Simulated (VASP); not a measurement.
# AlCo (rocksalt type) (Fm-3m) in VASP: notebook

The runs below take AlCo (rocksalt type) through single point, with r2SCAN.

All numbers are computed with VASP 6.6.1; they aren't measurements. Logs are shortened: lines on timing, memory, paths and dates and some standing lists are left out, and cuts for length are marked.

## 1. The cell of the first run

It takes space group Fm-3m (No. 225, cubic). The conventional cell has a = 4.397 Å, b = 4.397 Å, c = 4.397 Å, α = 90.00°, β = 90.00°, γ = 90.00°. Within 2.9 Å of Co (site symmetry m-3m) lie 6 Al at 2.20 Å. Al (site symmetry m-3m) has 6 Co at 2.20 Å within 2.9 Å.

## 2. Single point, r2SCAN (10.63 Å³/atom)

The input, POSCAR:

```
AlCo
1.0
    0.0000000000      2.1984315288      2.1984315288
    2.1984315288      0.0000000000      2.1984315288
    2.1984315288      2.1984315288      0.0000000000
Co Al
1 1
Direct
    0.0000000000      0.0000000000      0.0000000000
    0.5000000000      0.5000000000      0.5000000000
```

The input, INCAR.step1:

```
ALGO = Normal
EDIFF = 1E-4
ENCUT = 520
GGA = PE
ISMEAR = -1
LASPH = T
LCHARG = F
LREAL = F
LWAVE = T
NBANDS = 13
NELM = 80
PREC = Accurate
SIGMA = 0.08
```

The input, INCAR.step2:

```
ALGO = Normal
EDIFF = 1E-7
ENCUT = 520
ISIF = 2
ISMEAR = -1
ISTART = 1
LASPH = T
LCHARG = F
LMIXTAU = T
LREAL = F
LWAVE = F
METAGGA = R2SCAN
NBANDS = 13
NELM = 80
PREC = Accurate
SIGMA = 0.08
```

The input, KPOINTS:

```
k-points
0
Gamma
  15 15 15
```

Potentials or basis: VASP PAW PBE potentials, release 64 (Co, Al).

Command:

```bash
$ cat potpaw_PBE.64/Co/POTCAR potpaw_PBE.64/Al/POTCAR > POTCAR
$ cp INCAR.step1 INCAR
$ mpirun -np 1 vasp_std > vasp.out
$ cp INCAR.step2 INCAR
$ mpirun -np 1 vasp_std > vasp.out
```

OUTCAR:

```text
EDIFF = 1E-7
   ENCUT = 520
   ISIF = 2
   ISMEAR = -1
   ISTART = 1
   LASPH = T
   LREAL = F
   METAGGA = R2SCAN
   NELM = 80
   PREC = Accurate

 ion  position               nearest neighbor table
   1  0.000  0.000  0.000-   2 2.20   2 2.20   2 2.20   2 2.20   2 2.20   2 2.20
   2  0.500  0.500  0.500-   1 2.20   1 2.20   1 2.20   1 2.20   1 2.20   1 2.20

  LATTYP: Found a face centered cubic cell.
 ALAT       =     4.3968630576

  Lattice vectors:

 A1 = (   0.0000000000,   2.1984315288,   2.1984315288)
 A2 = (   2.1984315288,   0.0000000000,   2.1984315288)
 A3 = (   2.1984315288,   2.1984315288,   0.0000000000)

Analysis of symmetry for initial positions (statically):
=====================================================================
 Subroutine PRICEL returns:
 Original cell was already a primitive cell.

 Routine SETGRP: Setting up the symmetry group for a
 face centered cubic supercell.

 Subroutine GETGRP returns: Found 48 space group operations
 (whereof 48 operations were pure point group operations)
 out of a pool of 48 trial point group operations.

The static configuration has the point symmetry O_h .

Analysis of symmetry for dynamics (positions and initial velocities):
=====================================================================
 Subroutine PRICEL returns:
 Original cell was already a primitive cell.

 Routine SETGRP: Setting up the symmetry group for a
 face centered cubic supercell.

 Subroutine GETGRP returns: Found 48 space group operations
 (whereof 48 operations were pure point group operations)
 out of a pool of 48 trial point group operations.

The dynamic configuration has the point symmetry O_h .

 Subroutine INISYM returns: Found 48 space group operations
 (whereof 48 operations are pure point group operations),
 and found     1 'primitive' translations

----------------------------------------------------------------------------------------

                                     Primitive cell

  volume of cell :      21.2505

  direct lattice vectors                    reciprocal lattice vectors
     0.000000000  2.198431529  2.198431529    -0.227434875  0.227434875  0.227434875
     2.198431529  0.000000000  2.198431529     0.227434875 -0.227434875  0.227434875
     2.198431529  2.198431529  0.000000000     0.227434875  0.227434875 -0.227434875

  length of vectors
     3.109051684  3.109051684  3.109051684     0.393928759  0.393928759  0.393928759

  position of ions in fractional coordinates (direct lattice)
     0.000000000  0.000000000  0.000000000
     0.500000000  0.500000000  0.500000000

  ion indices of the primitive-cell ions
   primitive index   ion index
                 1           1
                 2           2

----------------------------------------------------------------------------------------

 KPOINTS: k-points

Automatic generation of k-mesh.
 Grid dimensions read from file:
 generate k-points for:   15   15   15

 Generating k-lattice:

  Cartesian coordinates                     Fractional coordinates (reciprocal lattice)
    -0.015162325  0.015162325  0.015162325     0.066666667  0.000000000  0.000000000
     0.015162325 -0.015162325  0.015162325     0.000000000  0.066666667  0.000000000
     0.015162325  0.015162325 -0.015162325     0.000000000  0.000000000  0.066666667

  Length of vectors
     0.026261917  0.026261917  0.026261917

  Shift w.r.t. Gamma in fractional coordinates (k-lattice)
     0.000000000  0.000000000  0.000000000

 Subroutine IBZKPT returns following result:
 ===========================================

 Found    120 irreducible k-points:

 Following reciprocal coordinates:
            Coordinates               Weight
  0.000000  0.000000  0.000000      1.000000
  0.066667  0.000000  0.000000      8.000000
  0.133333  0.000000  0.000000      8.000000
  0.200000  0.000000  0.000000      8.000000
  0.266667  0.000000  0.000000      8.000000
  0.333333  0.000000  0.000000      8.000000
[... 16 lines left out ...]
  0.133333  0.133333  0.000000      6.000000
  0.200000  0.133333  0.000000     24.000000
 [... further k-points ...]
   k-points           NKPTS =    120   k-points in BZ     NKDIM =    120   number of bands    NBANDS=     13
   number of dos      NEDOS =    301   number of ions     NIONS =      2
   total plane-waves  NPLWV =  13824
   dimension x,y,z NGX =    24 NGY =   24 NGZ =   24
   dimension x,y,z NGXF=    48 NGYF=   48 NGZF=   48
   ions per type =               1   1
   NGX,Y,Z   is equivalent  to a cutoff of  12.83, 12.83, 12.83 a.u.
   NGXF,Y,Z  is equivalent  to a cutoff of  25.67, 25.67, 25.67 a.u.
 SYSTEM =  unknown system
   PREC   = accura    normal or accurate (medium, high low for compatibility)
   ISTART =      1    job   : 0-new  1-cont  2-samecut
   ICHARG =      0    charge: 1-file 2-atom 10-const
   ISPIN  =      1    spin polarized calculation?
   LNONCOLLINEAR =      F non collinear calculations
   LSORBIT =      F    spin-orbit coupling
   LASPH  =      T    aspherical Exc in radial PAW
   ENCUT  =  520.0 eV  38.22 Ry    6.18 a.u.   5.78  5.78  5.78*2*pi/ulx,y,z
   NELM   =     80;   NELMIN=  2; NELMDL=  0     # of ELM steps
   EDIFF  = 0.1E-06   stopping-criterion for ELM
   LREAL  =      F    real-space projection
   EDIFFG = 0.1E-05   stopping-criterion for IOM
   NSW    =      0    number of steps for IOM
   IBRION =     -1    ionic relax: 0-MD 1-quasi-New 2-CG
   NFREE  =      0    steps in history (QN), initial steepest desc. (CG)
   ISIF   =      2    stress and relaxation
   ISYM   =      2    0-nonsym 1-usesym 2-fastsym
   POTIM  = 0.5000    time-step for ionic-motion
   TEBEG  =    0.0;   TEEND  =   0.0 temperature during run
   PSTRESS=    0.0 pullay stress
   NELECT =      12.0000    total number of electrons
   NUPDOWN=      -1.0000    fix difference up-down
   EMIN   =  10.00;   EMAX   =-10.00  energy-range for DOS
   EFERMI =   0.00;   METHOD = LEGACY
   ISMEAR =    -1;   SIGMA  =   0.08  broadening in eV -4-tet -1-fermi 0-gaus
   EFERMI_NEDOS =   21; number of points for ismear=-14 and -15
   IALGO  =     38    algorithm
   IMIX   =      4    mixing-type and parameters
     AMIX     =   0.40;   BMIX     =  1.00
     AMIX_MAG =   1.60;   BMIX_MAG =  1.00
  volume/ion in A,a.u.               =      10.63        71.70
  Fermi-wavevector in a.u.,A,eV,Ry     =   1.353149  2.557081 24.912435  1.831012
  Thomas-Fermi vector in A             =   2.480429
   LORBIT       =      0    0 simple, 1 ext, 2 COOP (PROOUT), +10 PAW based schemes
   METAGGA = R2SCAN    functional components
   LHFCALC =     F    Hartree Fock is set to
   AEXX    =    0.0000 exact exchange contribution
   IVDW    =     0    specifies the selected vdW correction
   LEPSILON=     F    determine dielectric tensor
   LRPA    =     F    only Hartree local field effects (RPA)
 non-spin polarized calculation
  energy-cutoff  :      520.00
  volume of cell :       21.25
 maximum number of plane-waves:       586
   NGX = 11   NGY = 11   NGZ = 11

 number of electron      11.9999993 magnetization

 Free energy of the ion-electron system (eV)
  ---------------------------------------------------
  ext. energy  EPLUGINS =         0.00000000
  ---------------------------------------------------
  free energy    TOTEN  =       -18.48628593 eV

  energy without entropy =      -18.46749731  energy(sigma->0) =      -18.47689162

 E-fermi :  11.7283     XC(G=0): -13.6054

 val. band max:       11.7268805595   @ k =  -0.3333   0.4667   0.1333
 cond. band min:      11.7326619886   @ k =  -0.4000   0.4000   0.0000
 fundamental gap:      0.0057814292
 Fermi energy:        11.7282725794

 k-point     1 :       0.0000    0.0000    0.0000
  band No.  band energies     occupation
      1      -0.4806      2.00000
      2       9.3756      2.00000
      3       9.3756      2.00000
      4       9.3756      2.00000
      5       9.6593      2.00000
      6       9.6593      2.00000
      7      21.5791      0.00000
      8      21.5791      0.00000
      9      21.5791      0.00000
     10      24.5426      0.00000
     11      24.8300      0.00000
     12      24.8300      0.00000
     13      24.8300      0.00000

 k-point     2 :       0.0667    0.0000    0.0000
  band No.  band energies     occupation
      1      -0.3675      2.00000
      2       9.3098      2.00000
      3       9.4035      2.00000
      4       9.4035      2.00000
      5       9.6465      2.00000
      6       9.6466      2.00000
      7      20.6820      0.00000
      8      21.4999      0.00000
      9      21.4999      0.00000
     10      23.7721      0.00000
     11      25.0365      0.00000
     12      25.0365      0.00000
     13      26.4470      0.00000

 k-point     3 :       0.1333    0.0000    0.0000
  band No.  band energies     occupation
      1      -0.0305      2.00000
      2       9.1160      2.00000
      3       9.4110      2.00000
      4       9.4110      2.00000
      5       9.6872      2.00000
      6       9.6872      2.00000
      7      18.8438      0.00000
      8      21.3083      0.00000
      9      21.3083      0.00000
     10      23.5401      0.00000
     11      25.5249      0.00000
     12      25.5249      0.00000
     13      28.1558      0.00000

 k-point     4 :       0.2000    0.0000    0.0000
  band No.  band energies     occupation
      1       0.5229      2.00000
      2       8.7982      2.00000
      3       9.3093      2.00000
      4       9.3093      2.00000
      5       9.8747      2.00000
      6       9.8747      2.00000
      7      16.8952      0.00000
      8      21.0719      0.00000
      9      21.0719      0.00000
     10      23.4152      0.00000
     11      25.6315      0.00000
     12      25.6315      0.00000
     13      27.5653      0.00000

 k-point     5 :       0.2667    0.0000    0.0000
  band No.  band energies     occupation
      1       1.2792      2.00000
      2       8.3433      2.00000
      3       9.1672      2.00000
      4       9.1672      2.00000
      5      10.1391      2.00000
      6      10.1391      2.00000
      7      15.1039      0.00000
      8      20.8196      0.00000
      9      20.8196      0.00000
     10      23.2537      0.00000
     11      24.8553      0.00000
     12      24.8553      0.00000
     13      28.3586      0.00000
[... 257 lines left out ...]
 k-point    22 :      -0.0667    0.0667    0.0000
  band No.  band energies     occupation
      1      -0.1798      2.00000
      2       9.2091      2.00000
      3       9.4045      2.00000
      4       9.4650      2.00000
      5       9.5682      2.00000
      6       9.7081      2.00000
      7      20.1130      0.00000
      8      20.2167      0.00000
      9      21.9985      0.00000
     10      23.6435      0.00000
     11      24.9470      0.00000
     12      25.6663      0.00000
     13      27.6648      0.00000

 k-point    23 :       0.1333    0.1333    0.0000
  band No.  band energies     occupation
      1       0.1179      2.00000
      2       9.0730      2.00000
      3       9.3711      2.00000
      4       9.5398      2.00000
      5       9.5398      2.00000
      6       9.7582      2.00000
      7      19.6894      0.00000
      8      19.6894      0.00000
      9      21.4548      0.00000
     10      22.1247      0.00000
     11      25.0145      0.00000
     12      26.7086      0.00000
     13      26.7086      0.00000

 k-point    24 :       0.2000    0.1333    0.0000
  band No.  band energies     occupation
      1       0.5225      2.00000
      2       8.8802      2.00000
      3       9.1985      2.00000
      4       9.5516      2.00000
      5       9.6799      2.00000
      6       9.8859      2.00000
      7      18.2630      0.00000
      8      19.0908      0.00000
      9      21.5350      0.00000
     10      22.3510      0.00000
     11      23.4548      0.00000
     12      27.0254      0.00000
     13      27.3263      0.00000

 [... further k-points ...]

------------------------ aborting loop because EDIFF is reached ----------------------------------------

  FORCE on cell =-STRESS in cart. coord.  units (eV):
  Direction    XX          YY          ZZ          XY          YZ          ZX
  --------------------------------------------------------------------------------------
  -------------------------------------------------------------------------------------
  Total        6.1447580      6.1447580      6.1447580      0.0000000     -0.0000000      0.0000000
  in kB      463.2831859    463.2831859    463.2831859      0.0000000     -0.0000000      0.0000000
  external PRESSURE =     463.2831859 kB  Pullay stress =       0.0000000 kB

 VOLUME and BASIS-vectors are now :
 -----------------------------------------------------------------------------
  energy-cutoff  :      520.00
  volume of cell :       21.25
      direct lattice vectors                 reciprocal lattice vectors
     0.000000000  2.198431529  2.198431529    -0.227434875  0.227434875  0.227434875
     2.198431529  0.000000000  2.198431529     0.227434875 -0.227434875  0.227434875
     2.198431529  2.198431529  0.000000000     0.227434875  0.227434875 -0.227434875

 POSITION                                       TOTAL-FORCE (eV/Angst)
 -----------------------------------------------------------------------------------
      0.00000      0.00000      0.00000        -0.000000     -0.000000     -0.000000
      2.19843      2.19843      2.19843         0.000000      0.000000      0.000000
 -----------------------------------------------------------------------------------
    total drift:                                0.000000     -0.000000     -0.000000

  FREE ENERGIE OF THE ION-ELECTRON SYSTEM (eV)
  ---------------------------------------------------
  free  energy   TOTEN  =       -18.4862859311 eV

  energy  without entropy=      -18.4674973083  energy(sigma->0) =      -18.47689162
```

Run time: 2.3 min. Hardware: 1 thread of Intel Xeon 8259CL, shared host; peak memory 0.17 GiB.

Results:

```yaml
Free_energy: -18.4863 eV
Pressure: 46.3 GPa
Band_gap_on_the_k_mesh: zero (bands 6 and 7 overlap by 0.12 eV)
```

Caveat: the cell stands under pressure; the PAW data sets were made with another functional, which shifts forces and pressure a little; the run has no spin polarisation.

## 3. Single point, r2SCAN (11.69 Å³/atom)

This run uses another cell than the first one, of 11.69 Å³/atom.

The input, POSCAR:

```
AlCo
1.0
    0.0000000000      2.2693971524      2.2693971524
    2.2693971524      0.0000000000      2.2693971524
    2.2693971524      2.2693971524      0.0000000000
Co Al
1 1
Direct
    0.0000000000      0.0000000000      0.0000000000
    0.5000000000      0.5000000000      0.5000000000
```

The input, INCAR.step1:

```
SYSTEM = AlCo
ALGO = Normal
EDIFF = 1E-4
ENCUT = 520
GGA = PE
ISMEAR = -1
LASPH = .TRUE.
LCHARG = .FALSE.
LREAL = .FALSE.
LWAVE = .TRUE.
NBANDS = 13
NELM = 60
PREC = Accurate
SIGMA = 0.08
```

The input, INCAR.step2:

```
SYSTEM = AlCo
ALGO = Normal
EDIFF = 1E-7
ENCUT = 520
ISIF = 2
ISMEAR = -1
ISTART = 1
LASPH = .TRUE.
LCHARG = .TRUE.
LELF = .TRUE.
LMIXTAU = .TRUE.
LREAL = .FALSE.
LVHAR = .TRUE.
LWAVE = .FALSE.
METAGGA = R2SCAN
NBANDS = 13
NELM = 60
PREC = Accurate
SIGMA = 0.08
```

The input, KPOINTS:

```
k-points
0
G
  15 15 15
  0 0 0
```

Potentials or basis: VASP PAW PBE potentials, release 64 (Co, Al).

Command:

```bash
$ cat potpaw_PBE.64/Co/POTCAR potpaw_PBE.64/Al/POTCAR > POTCAR
$ cp INCAR.step1 INCAR
$ mpirun -np 1 vasp_std > vasp.out
$ cp INCAR.step2 INCAR
$ mpirun -np 1 vasp_std > vasp.out
```

Wall time 2.6 min (1 thread of Intel Xeon 8259CL, shared host); peak memory 0.17 GiB.

It converged, with:

- Free energy: -18.9249 eV
- Pressure: 21.6 GPa
- Band gap on the k mesh: zero (bands 6 and 7 overlap by 0.12 eV)

Levels at points of the mesh, in eV from the Fermi level:
```
           k point  band 3  band 4  band 5  band 6  band 7  band 8  band 9  band 10
(0.00, 0.00, 0.00)   -1.98   -1.98   -1.76   -1.76    9.02    9.02    9.02    12.52
```

Caveat: the cell stands under pressure; the PAW data sets were made with another functional, which shifts forces and pressure a little; the run has no spin polarisation. Spin polarisation is off, so any magnetic state and its effect on volume and gap are missing.

(Continued in part 2 of 2.)

The gap in the log of VASP goes by the Fermi energy; the results here count the filled bands.